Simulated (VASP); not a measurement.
# TiTl2Te3 (P-3m1) in VASP: notebook

Runs on TiTl2Te3. Level: PBE. Tasks: single point, relaxation of cell and atoms.

Everything below comes from runs of VASP 6.6.1. Logs are shortened: lines on timing, memory, paths and dates and some standing lists are left out, and cuts for length are marked.

## Step 1: The cell of the first run

Symmetry: P-3m1, No. 164, trigonal system. The conventional cell has a = 4.099 Å, b = 4.099 Å, c = 13.103 Å, α = 90.00°, β = 90.00°, γ = 120.00°. Within 3.8 Å of Ti (site symmetry -3m) lie 6 Te at 2.85 Å. Within 4.2 Å of Tl (site symmetry 3m) lie 6 Te at 3.20 to 3.67 Å and 6 Tl at 4.10 Å. Te (site symmetry 3m) has 3 Ti at 2.85 Å and 3 Tl at 3.67 Å within 3.8 Å. Within 4.2 Å of Te (site symmetry -3m) lie 6 Tl at 3.20 Å and 6 Te at 4.10 Å.

## Step 2: Single point, PBE

INCAR reads:

```
SYSTEM = TiTl2Te3
PREC = Accurate
ENCUT = 520
EDIFF = 1E-6
ISMEAR = 0
SIGMA = 0.2
LREAL = .False.
LASPH = .True.
NELM = 60
ALGO = Normal
ISIF = 2
LWAVE = .False.
LCHARG = .True.
GGA = PE
LELF = .True.
LVHAR = .True.
NBANDS = 37
```

KPOINTS reads:

```
Automatic mesh
0
Gamma
  5 5 2
  0 0 0
```

POSCAR reads:

```
TiTl2Te3
1.0
    4.0986886693      0.0000000000      0.0000000000
   -2.0493443347      3.5495685098      0.0000000000
    0.0000000000      0.0000000000     13.1034711828
Ti Tl Te
1 2 3
Direct
    0.0000000000      0.0000000000      0.0000000000
    0.3333333333      0.6666666667      0.6648770139
    0.6666666667      0.3333333333      0.3351229861
    0.3333333333      0.6666666667      0.1207919002
    0.6666666667      0.3333333333      0.8792080998
    0.0000000000      0.0000000000      0.5000000000
```

Potentials or basis: VASP PAW PBE potentials, release 64 (Ti_sv, Tl_d, Te).

The run is started by

```sh
$ cat potpaw_PBE.64/Ti_sv/POTCAR potpaw_PBE.64/Tl_d/POTCAR potpaw_PBE.64/Te/POTCAR > POTCAR
$ mpirun -np 1 vasp_std > vasp.out
```

OUTCAR:

```text
SYSTEM = TiTl2Te3
   PREC = Accurate
   ENCUT = 520
   EDIFF = 1E-6
   ISMEAR = 0
   LREAL = .False.
   LASPH = .True.
   NELM = 60
   ISIF = 2
   GGA = PE

 ion  position               nearest neighbor table
   1  0.000  0.000  0.000-   4 2.85   5 2.85   5 2.85   4 2.85   5 2.85   4 2.85
   2  0.333  0.667  0.665-   6 3.20   6 3.20   6 3.20   5 3.67   5 3.67   5 3.67
   3  0.667  0.333  0.335-   6 3.20   6 3.20   6 3.20   4 3.67   4 3.67   4 3.67
   4  0.333  0.667  0.121-   1 2.85   1 2.85   1 2.85   3 3.67   3 3.67   3 3.67
   5  0.667  0.333  0.879-   1 2.85   1 2.85   1 2.85   2 3.67   2 3.67   2 3.67
   6  0.000  0.000  0.500-   2 3.20   3 3.20   3 3.20   2 3.20   3 3.20   2 3.20

  LATTYP: Found a hexagonal cell.
 ALAT       =     4.0986886693
 C/A-ratio  =     3.1969910964

  Lattice vectors:

 A1 = (   4.0986886693,   0.0000000000,   0.0000000000)
 A2 = (  -2.0493443347,   3.5495685098,   0.0000000000)
 A3 = (   0.0000000000,   0.0000000000,  13.1034711828)

Analysis of symmetry for initial positions (statically):
=====================================================================
 Subroutine PRICEL returns:
 Original cell was already a primitive cell.

 Routine SETGRP: Setting up the symmetry group for a
 hexagonal supercell.

 Subroutine GETGRP returns: Found 12 space group operations
 (whereof 12 operations were pure point group operations)
 out of a pool of 24 trial point group operations.

The static configuration has the point symmetry D_3d.

Analysis of symmetry for dynamics (positions and initial velocities):
=====================================================================
 Subroutine PRICEL returns:
 Original cell was already a primitive cell.

 Routine SETGRP: Setting up the symmetry group for a
 hexagonal supercell.

 Subroutine GETGRP returns: Found 12 space group operations
 (whereof 12 operations were pure point group operations)
 out of a pool of 24 trial point group operations.

The dynamic configuration has the point symmetry D_3d.

 Subroutine INISYM returns: Found 12 space group operations
 (whereof 12 operations are pure point group operations),
 and found     1 'primitive' translations

----------------------------------------------------------------------------------------

                                     Primitive cell

  volume of cell :     190.6368

  direct lattice vectors                    reciprocal lattice vectors
     4.098688669  0.000000000  0.000000000     0.243980473  0.140862192  0.000000000
    -2.049344335  3.549568510  0.000000000     0.000000000  0.281724383  0.000000000
     0.000000000  0.000000000 13.103471183     0.000000000  0.000000000  0.076315656

  length of vectors
     4.098688669  4.098688669 13.103471183     0.281724383  0.281724383  0.076315656

  position of ions in fractional coordinates (direct lattice)
     0.000000000  0.000000000  0.000000000
     0.333333333  0.666666667  0.664877014
     0.666666667  0.333333333  0.335122986
     0.333333333  0.666666667  0.120791900
     0.666666667  0.333333333  0.879208100
     0.000000000  0.000000000  0.500000000

  ion indices of the primitive-cell ions
   primitive index   ion index
                 1           1
                 2           2
                 3           3
                 4           4
                 5           5
                 6           6

----------------------------------------------------------------------------------------

 KPOINTS: Automatic mesh

Automatic generation of k-mesh.
 Grid dimensions read from file:
 generate k-points for:    5    5    2

 Generating k-lattice:

  Cartesian coordinates                     Fractional coordinates (reciprocal lattice)
     0.048796095  0.028172438  0.000000000     0.200000000  0.000000000  0.000000000
     0.000000000  0.056344877  0.000000000     0.000000000  0.200000000  0.000000000
     0.000000000  0.000000000  0.038157828     0.000000000  0.000000000  0.500000000

  Length of vectors
     0.056344877  0.056344877  0.038157828

  Shift w.r.t. Gamma in fractional coordinates (k-lattice)
     0.000000000  0.000000000  0.000000000

 Subroutine IBZKPT returns following result:
 ===========================================

 Found     10 irreducible k-points:

 Following reciprocal coordinates:
            Coordinates               Weight
  0.000000  0.000000  0.000000      1.000000
  0.200000 -0.000000  0.000000      6.000000
  0.400000 -0.000000  0.000000      6.000000
  0.200000  0.200000  0.000000      6.000000
  0.400000  0.200000  0.000000      6.000000
  0.000000  0.000000  0.500000      1.000000
  0.200000 -0.000000  0.500000      6.000000
  0.400000 -0.000000  0.500000      6.000000
  0.200000  0.200000  0.500000      6.000000
  0.400000  0.200000  0.500000      6.000000
   k-points           NKPTS =     10   k-points in BZ     NKDIM =     10   number of bands    NBANDS=     37
   number of dos      NEDOS =    301   number of ions     NIONS =      6
   total plane-waves  NPLWV =  88200
   dimension x,y,z NGX =    30 NGY =   30 NGZ =   98
   dimension x,y,z NGXF=    60 NGYF=   60 NGZF=  196
   ions per type =               1   2   3
   NGX,Y,Z   is equivalent  to a cutoff of  12.17, 12.17, 12.43 a.u.
   NGXF,Y,Z  is equivalent  to a cutoff of  24.34, 24.34, 24.87 a.u.
 SYSTEM =  TiTl2Te3
   PREC   = accura    normal or accurate (medium, high low for compatibility)
   ISTART =      0    job   : 0-new  1-cont  2-samecut
   ICHARG =      2    charge: 1-file 2-atom 10-const
   ISPIN  =      1    spin polarized calculation?
   LNONCOLLINEAR =      F non collinear calculations
   LSORBIT =      F    spin-orbit coupling
   LASPH  =      T    aspherical Exc in radial PAW
   ENCUT  =  520.0 eV  38.22 Ry    6.18 a.u.   7.62  7.62 24.36*2*pi/ulx,y,z
   NELM   =     60;   NELMIN=  2; NELMDL= -5     # of ELM steps
   EDIFF  = 0.1E-05   stopping-criterion for ELM
   LREAL  =      F    real-space projection
   EDIFFG = 0.1E-04   stopping-criterion for IOM
   NSW    =      0    number of steps for IOM
   IBRION =     -1    ionic relax: 0-MD 1-quasi-New 2-CG
   NFREE  =      0    steps in history (QN), initial steepest desc. (CG)
   ISIF   =      2    stress and relaxation
   ISYM   =      2    0-nonsym 1-usesym 2-fastsym
   POTIM  = 0.5000    time-step for ionic-motion
   TEBEG  =    0.0;   TEEND  =   0.0 temperature during run
   PSTRESS=    0.0 pullay stress
   NELECT =      56.0000    total number of electrons
   NUPDOWN=      -1.0000    fix difference up-down
   EMIN   =  10.00;   EMAX   =-10.00  energy-range for DOS
   EFERMI =   0.00;   METHOD = LEGACY
   ISMEAR =     0;   SIGMA  =   0.20  broadening in eV -4-tet -1-fermi 0-gaus
   EFERMI_NEDOS =   21; number of points for ismear=-14 and -15
   IALGO  =     38    algorithm
   IMIX   =      4    mixing-type and parameters
     AMIX     =   0.40;   BMIX     =  1.00
     AMIX_MAG =   1.60;   BMIX_MAG =  1.00
  volume/ion in A,a.u.               =      31.77       214.41
  Fermi-wavevector in a.u.,A,eV,Ry     =   1.088266  2.056525 16.113703  1.184324
  Thomas-Fermi vector in A             =   2.224444
   LORBIT       =      0    0 simple, 1 ext, 2 COOP (PROOUT), +10 PAW based schemes
   GGA     = PE    functional components
   LHFCALC =     F    Hartree Fock is set to
   AEXX    =    0.0000 exact exchange contribution
   IVDW    =     0    specifies the selected vdW correction
   LEPSILON=     F    determine dielectric tensor
   LRPA    =     F    only Hartree local field effects (RPA)
 non-spin polarized calculation
 Gauss-broadening in eV      SIGMA  =   0.20
  energy-cutoff  :      520.00
  volume of cell :      190.64
 maximum number of plane-waves:      5179
   NGX = 15   NGY = 15   NGZ = 49

 number of electron      55.9999999 magnetization

 Free energy of the ion-electron system (eV)
  ---------------------------------------------------
  ext. energy  EPLUGINS =         0.00000000
  ---------------------------------------------------
  free energy    TOTEN  =       -24.17827549 eV

  energy without entropy =      -24.08798059  energy(sigma->0) =      -24.13312804

 E-fermi :   5.4219     XC(G=0):  -9.2600

 val. band max:        5.3889911242   @ k =   0.4000  -0.0000   0.0000
 cond. band min:       5.4225021622   @ k =   0.4000  -0.0000   0.5000
 fundamental gap:      0.0335110380
 Fermi energy:         5.4218973483

 k-point     1 :       0.0000    0.0000    0.0000
  band No.  band energies     occupation
      1     -52.4667      2.00000
      2     -28.7230      2.00000
      3     -28.7230      2.00000
      4     -28.6509      2.00000
      5      -6.4887      2.00000
      6      -5.9371      2.00000
[... 29 lines left out ...]
     36      10.2615      0.00000
     37      10.2615      0.00000

 k-point     2 :       0.2000   -0.0000    0.0000
  band No.  band energies     occupation
      1     -52.4664      2.00000
      2     -28.7287      2.00000
      3     -28.7243      2.00000
      4     -28.6497      2.00000
      5      -6.1910      2.00000
      6      -6.0233      2.00000
[... 29 lines left out ...]
     36       9.9387      0.00000
     37       9.9443      0.00000

 k-point     3 :       0.4000   -0.0000    0.0000
  band No.  band energies     occupation
      1     -52.4659      2.00000
      2     -28.7380      2.00000
      3     -28.7264      2.00000
      4     -28.6476      2.00000
      5      -6.0946      2.00000
      6      -5.8028      2.00000
[... 29 lines left out ...]
     36       8.7722      0.00000
     37       9.3642      0.00000
[... 201 lines left out ...]
 k-point     9 :       0.2000    0.2000    0.5000
  band No.  band energies     occupation
      1     -52.4660      2.00000
      2     -28.7347      2.00000
      3     -28.7275      2.00000
      4     -28.6480      2.00000
      5      -6.0595      2.00000
      6      -5.8415      2.00000
[... 29 lines left out ...]
     36       8.8709      0.00000
     37       9.0826      0.00000

 k-point    10 :       0.4000    0.2000    0.5000
  band No.  band energies     occupation
      1     -52.4658      2.00000
      2     -28.7375      2.00000
      3     -28.7304      2.00000
      4     -28.6470      2.00000
      5      -6.0732      2.00000
      6      -5.7626      2.00000
[... 29 lines left out ...]
     36       8.6751      0.00000
     37       8.9420      0.00000

------------------------ aborting loop because EDIFF is reached ----------------------------------------

  FORCE on cell =-STRESS in cart. coord.  units (eV):
  Direction    XX          YY          ZZ          XY          YZ          ZX
  --------------------------------------------------------------------------------------
  -------------------------------------------------------------------------------------
  Total       -0.0513521     -0.0513521      0.2092269      0.0000000      0.0000000     -0.0000000
  in kB       -0.4315807     -0.4315807      1.7584147      0.0000000      0.0000000     -0.0000000
  external PRESSURE =       0.2984178 kB  Pullay stress =       0.0000000 kB

 VOLUME and BASIS-vectors are now :
 -----------------------------------------------------------------------------
  energy-cutoff  :      520.00
  volume of cell :      190.64
      direct lattice vectors                 reciprocal lattice vectors
     4.098688669  0.000000000  0.000000000     0.243980473  0.140862192  0.000000000
    -2.049344335  3.549568510  0.000000000     0.000000000  0.281724383  0.000000000
     0.000000000  0.000000000 13.103471183     0.000000000  0.000000000  0.076315656

 POSITION                                       TOTAL-FORCE (eV/Angst)
 -----------------------------------------------------------------------------------
      0.00000      0.00000      0.00000        -0.000000      0.000000      0.000000
     -0.00000      2.36638      8.71220        -0.000000      0.000000     -0.023817
      2.04934      1.18319      4.39127         0.000000     -0.000000      0.023817
     -0.00000      2.36638      1.58279        -0.000000      0.000000      0.012936
      2.04934      1.18319     11.52068         0.000000     -0.000000     -0.012936
      0.00000      0.00000      6.55174        -0.000000      0.000000      0.000000
 -----------------------------------------------------------------------------------
    total drift:                                0.000000     -0.000000      0.000000

  FREE ENERGIE OF THE ION-ELECTRON SYSTEM (eV)
  ---------------------------------------------------
  free  energy   TOTEN  =       -24.1782754858 eV

  energy  without entropy=      -24.0879805942  energy(sigma->0) =      -24.13312804
```

Run time: 3 min. Hardware: 1 thread of Oxide Virtual Turin-like, shared host; peak memory 0.27 GiB.

Results:

* Free energy: -24.1783 eV
* Pressure: 0.0 GPa
* Largest force: 0.024 eV/Å
* Band gap on the k mesh: zero (bands 28 and 29 overlap by 0.30 eV)

Forces in eV/Å, atoms in the order of the input:
```
Ti   0.000  0.000  0.000
Tl   0.000  0.000 -0.024
Tl   0.000  0.000  0.024
Te   0.000  0.000  0.013
Te   0.000  0.000 -0.013
Te   0.000  0.000  0.000
```

Caveat: spin-orbit coupling is left out, which moves the levels of the heavy elements.

## Step 3: Relaxation of cell and atoms, PBE

This run uses another cell than the first one, of 28.99 Å³/atom.

INCAR reads:

```
PREC = Accurate
ENCUT = 600
EDIFF = 1E-6
ISMEAR = 0
SIGMA = 0.2
LREAL = F
LASPH = T
NELM = 60
ALGO = Normal
ISIF = 3
LWAVE = F
LCHARG = F
GGA = PE
IBRION = 2
NSW = 36
EDIFFG = -0.08
```

KPOINTS reads:

```
regular mesh
0
Gamma
  5 5 2
```

POSCAR reads:

```
TiTl2Te3
1.0
    4.1000000000      0.0000000000      0.0000000000
   -2.0500000000      3.5507041600      0.0000000000
    0.0000000000      0.0000000000     11.9500000000
Ti Tl Te
1 2 3
Direct
    0.0000000000      0.0000000000      0.0000000000
    0.3333333300      0.6666666700      0.6650000000
    0.6666666700      0.3333333300      0.3350000000
    0.3333333300      0.6666666700      0.1350000000
    0.6666666700      0.3333333300      0.8650000000
    0.0000000000      0.0000000000      0.5000000000
```

Potentials or basis: VASP PAW PBE potentials, release 64 (Ti_sv, Tl_d, Te).

The run is started by

```sh
$ cat potpaw_PBE.64/Ti_sv/POTCAR potpaw_PBE.64/Tl_d/POTCAR potpaw_PBE.64/Te/POTCAR > POTCAR
$ mpirun -np 1 vasp_std > vasp.out
```

OUTCAR:

```text
PREC = Accurate
   ENCUT = 600
   EDIFF = 1E-6
   ISMEAR = 0
   LREAL = F
   LASPH = T
   NELM = 60
   ISIF = 3
   GGA = PE
   IBRION = 2
   NSW = 36
   EDIFFG = -0.08

 ion  position               nearest neighbor table
   1  0.000  0.000  0.000-   4 2.86   5 2.86   5 2.86   4 2.86   5 2.86   4 2.86
   2  0.333  0.667  0.665-   6 3.08   6 3.08   6 3.08   5 3.36   5 3.36   5 3.36
   3  0.667  0.333  0.335-   6 3.08   6 3.08   6 3.08   4 3.36   4 3.36   4 3.36
   4  0.333  0.667  0.135-   1 2.86   1 2.86   1 2.86   3 3.36   3 3.36   3 3.36
   5  0.667  0.333  0.865-   1 2.86   1 2.86   1 2.86   2 3.36   2 3.36   2 3.36
   6  0.000  0.000  0.500-   2 3.08   3 3.08   3 3.08   2 3.08   3 3.08   2 3.08

  LATTYP: Found a hexagonal cell.
[... 184 lines left out ...]
  --------------------------------------------------------------------------------------
  -------------------------------------------------------------------------------------
  Total        2.4512261      2.4512261      3.3566996     -0.0000000      0.0000000      0.0000000
  in kB       22.5749972     22.5749973     30.9141145     -0.0000000      0.0000000      0.0000000
  external PRESSURE =      25.3547030 kB  Pullay stress =       0.0000000 kB
[... 227 lines left out ...]
--------------------------------------- Ionic step        7  -------------------------------------------

 number of electron      55.9999992 magnetization

 Free energy of the ion-electron system (eV)
  ---------------------------------------------------
  ext. energy  EPLUGINS =         0.00000000
  ---------------------------------------------------
  free energy    TOTEN  =       -24.16105152 eV

  energy without entropy =      -24.06791627  energy(sigma->0) =      -24.11448389

 E-fermi :   5.3179     XC(G=0):  -9.2206

 val. band max:        5.3135420832   @ k =   0.4000   0.0000   0.0000
 cond. band min:       5.3516935362   @ k =   0.0000   0.0000   0.5000
 fundamental gap:      0.0381514530
 Fermi energy:         5.3179478155

 k-point     1 :       0.0000    0.0000    0.0000
  band No.  band energies     occupation
      1     -52.6225      2.00000
      2     -28.8728      2.00000
      3     -28.8728      2.00000
      4     -28.8147      2.00000
      5      -6.5526      2.00000
      6      -5.9473      2.00000
[... 382 lines left out ...]
  FREE ENERGIE OF THE ION-ELECTRON SYSTEM (eV)
  ---------------------------------------------------
  free  energy   TOTEN  =       -24.1610515175 eV

  energy  without entropy=      -24.0679162663  energy(sigma->0) =      -24.11448389

 reached required accuracy - stopping structural energy minimisation
```

OSZICAR:

```text
N       E                     dE             d eps       ncg     rms          rms(c)
DAV:   1     0.444878684999E+03    0.44488E+03   -0.28225E+04   660   0.174E+03
DAV:   2     0.175764811863E+02   -0.42730E+03   -0.42153E+03   686   0.386E+02
DAV:   3    -0.252285935538E+02   -0.42805E+02   -0.41913E+02   941   0.971E+01
[... 94 lines left out ...]
DAV:  10    -0.241611045584E+02   -0.42370E-04   -0.21696E-04   899   0.594E-02    0.687E-02
DAV:  11    -0.241610740561E+02    0.30502E-04   -0.39637E-05   788   0.268E-02    0.449E-02
DAV:  12    -0.241610539502E+02    0.20106E-04   -0.47126E-05   773   0.226E-02    0.169E-02
DAV:  13    -0.241610514786E+02    0.24717E-05   -0.16923E-05   734   0.138E-02    0.259E-03
DAV:  14    -0.241610515175E+02   -0.38956E-07   -0.53939E-07   361   0.410E-03
   7 F= -.24161052E+02 E0= -.24114484E+02  d E =-.797917E-02
```

It took 18 min on 1 thread of Oxide Virtual Turin-like, shared host; peak memory 0.37 GiB.

What came out:

| Property | Result |
| --- | --- |
| Free energy | -24.1611 eV |
| Relaxed volume | 32.02 Å³/atom |
| Relaxed cell | a = 4.172 Å, b = 4.172 Å, c = 12.741 Å, α = 90.00°, β = 90.00°, γ = 120.00° |
| Space group after relaxing (to 0.1 Å) | P-3m1 (No. 164) |
| Energy gained by relaxing | 33.7 meV/atom |
| Ionic steps | 7 |
| Pressure after relaxing | -0.2 GPa |
| Largest force after relaxing | 0.026 eV/Å |
| Band gap on the k mesh | zero (bands 28 and 29 overlap by 0.11 eV) |

Forces on the atoms (eV/Å):
```
Ti   0.000  0.000  0.000
Tl   0.000  0.000 -0.026
Tl   0.000  0.000  0.026
Te   0.000  0.000  0.023
Te   0.000  0.000 -0.023
Te   0.000  0.000  0.000
```

Stress tensor (GPa, compression positive):
```
-0.38  0.00  0.00
 0.00 -0.38  0.00
 0.00  0.00  0.23
```

Step by step:
| step | energy change (eV) | largest force (eV/Å) | pressure (GPa) | volume (Å³) |
| --- | --- | --- | --- | --- |
| 1 | 0.0000 | 0.4455 | 2.54 | 173.97 |
| 2 | -0.1035 | 0.6266 | -0.30 | 185.77 |
| 3 | -0.1037 | 0.6328 | -0.37 | 186.19 |
| 4 | -0.1442 | 0.4556 | -0.24 | 186.93 |
| 5 | -0.1919 | 0.0471 | 0.17 | 188.58 |
| 6 | -0.1945 | 0.0765 | 0.31 | 189.06 |
| 7 | -0.2024 | 0.0256 | -0.18 | 192.09 |

Final structure:
```cif
data_structure
_symmetry_space_group_name_H-M 'P 1'
_symmetry_Int_Tables_number 1
_cell_length_a 4.1723
_cell_length_b 4.1723
_cell_length_c 12.7414
_cell_angle_alpha 90.000
_cell_angle_beta 90.000
_cell_angle_gamma 120.000
_cell_volume 192.09
loop_
_atom_site_label
_atom_site_type_symbol
_atom_site_fract_x
_atom_site_fract_y
_atom_site_fract_z
_atom_site_occupancy
Ti1 Ti 0.00000 0.00000 0.00000 1
Tl1 Tl 0.33333 0.66667 0.66426 1
Tl2 Tl 0.66667 0.33333 0.33574 1
Te1 Te 0.33333 0.66667 0.12107 1
Te2 Te 0.66667 0.33333 0.87893 1
Te3 Te 0.00000 0.00000 0.50000 1
```

Caveat: spin-orbit coupling is left out, which moves the levels of the heavy elements.

The gap in the log of VASP goes by the Fermi energy; the results here count the filled bands.